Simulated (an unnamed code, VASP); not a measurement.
Two plane-wave programs on Sc5Al

```
CELL_PARAMETERS angstrom
2.94068 0.00000 0.00000
-1.47034 2.54670 0.00000
0.00000 0.00000 14.40633
ATOMIC_POSITIONS crystal
Sc 0.00000 0.00000 0.00000
Sc 0.33333 0.66667 0.83333
Sc 0.66667 0.33333 0.66667
Sc 0.33333 0.66667 0.33333
Sc 0.66667 0.33333 0.16667
Al 0.00000 0.00000 0.50000
```

Alike in both runs: task relaxation of cell and atoms; functional PBE; k mesh 6 × 6 × 2; occupations gaussian, width 0.1 eV; no spin polarisation.

|  | VASP | unnamed code |
| --- | --- | --- |
| version | VASP 6.6.1 | unnamed code |
| potentials or method | VASP PAW PBE potentials, release 64 (Sc_sv, Al), cutoff 600 eV | scalar-relativistic, plane waves, PAW |
| valence electrons in the cell | 58 | 58 |

```tsv
	VASP	unnamed code	unnamed code less VASP
gap on the k mesh at the Fermi level, each at its own relaxed structure (eV)	none	none	-
relaxed volume (Å³/atom)	23.31	23.25	-0.067
relaxed cell length with the largest relative difference (Å)	15.433	15.416	-0.0165
```

A gap of «none» marks a metal or a gap that the smearing closes.

The k mesh is coarse, so the values compare programs but aren't converged. Noted on VASP's run: the volume moved by over 15 %.

Cost of the runs:

- unnamed code: 22 s of wall time on 1 thread of an Arm Neoverse V1, started by `dft run input.yaml --threads 1 --pin off --max-ram 2560MiB --backend cpu --events-out ev --progress --plain --runs-dir out`.

Each run was timed once on a shared host, so it is rough. The unnamed code's time covers its whole relaxation, of 5 steps. The unnamed code was a development build.
